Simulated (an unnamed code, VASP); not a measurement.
## One calculation of Fe, two programs

File INCAR:

```
ALGO = Normal
EDIFF = 1E-6
ENCUT = 600
GGA = PE
GGA_COMPAT = F
ISIF = 2
ISMEAR = -1
ISPIN = 2
LASPH = T
LCHARG = F
LMAXMIX = 4
LORBIT = 11
LREAL = F
LWAVE = F
MAGMOM = 0.4 0.4
NBANDS = 19
NELM = 200
PREC = Accurate
SIGMA = 0.05
```

Contents of KPOINTS:

```
k-points
0
Gamma
  7 14 14
```

Contents of POSCAR:

```
Fe
1.0
   -2.8820000000      2.8820000000      2.8820000000
    1.4410000000     -1.4410000000      1.4410000000
    1.4410000000      1.4410000000     -1.4410000000
Fe
2
Direct
    0.0000000000      0.0000000000      0.0000000000
    0.5000000000      0.0000000000      0.0000000000
```

Input for the unnamed code:

```yaml
crystal:
  lattice:
    - [-2.882, 2.882, 2.882]
    - [1.441, -1.441, 1.441]
    - [1.441, 1.441, -1.441]
  atoms:
    - { symbol: Fe, position: [0.0, 0.0, 0.0], spin: 0.4 }
    - { symbol: Fe, position: [0.5, 0.0, 0.0], spin: 0.4 }
magnetization:
  spin_polarized: true
hamiltonian:
  xc: pbe
  pseudopotentials: { kind: paw }
basis:
  ecutwfc: 420
kpoints:
  mp_grid: { grid: [7, 14, 14] }
scf:
  occupations: { method: fermi_dirac, width: 0.05 }
  lower_state_search: "off"
output:
  forces: true
  stress: true
```

Change from the starting cell: parallel moments scaled by 0.1, plain SCF.

Alike in both runs: task single point; functional PBE; k mesh 7 × 14 × 14; occupations fermi-dirac, width 0.05 eV; collinear spin.

```csv
,VASP,unnamed code
version,VASP 6.6.1,unnamed code
potentials or method,"VASP PAW PBE potentials, release 64 (Fe)","PAW, plane waves, scalar-relativistic"
plane-wave cutoff (eV),600,420
valence electrons in the cell,16,32
```

```csv
,VASP,unnamed code,unnamed code less VASP
pressure (GPa),-9.1,-9.2,-0.12
net moment per atom (μB),2.27,2.24,-0.025
size of the moment on the site where the two differ most (μB),2.27,2.30,+0.022
```

Site moments also hang on the region over which each program counts them. With one functional, cell and mesh, what is left measures potentials, basis and numerics. VASP's potentials hold 16 valence electrons a cell and the unnamed code's 32, so a difference there can come from the potentials and not from the codes.
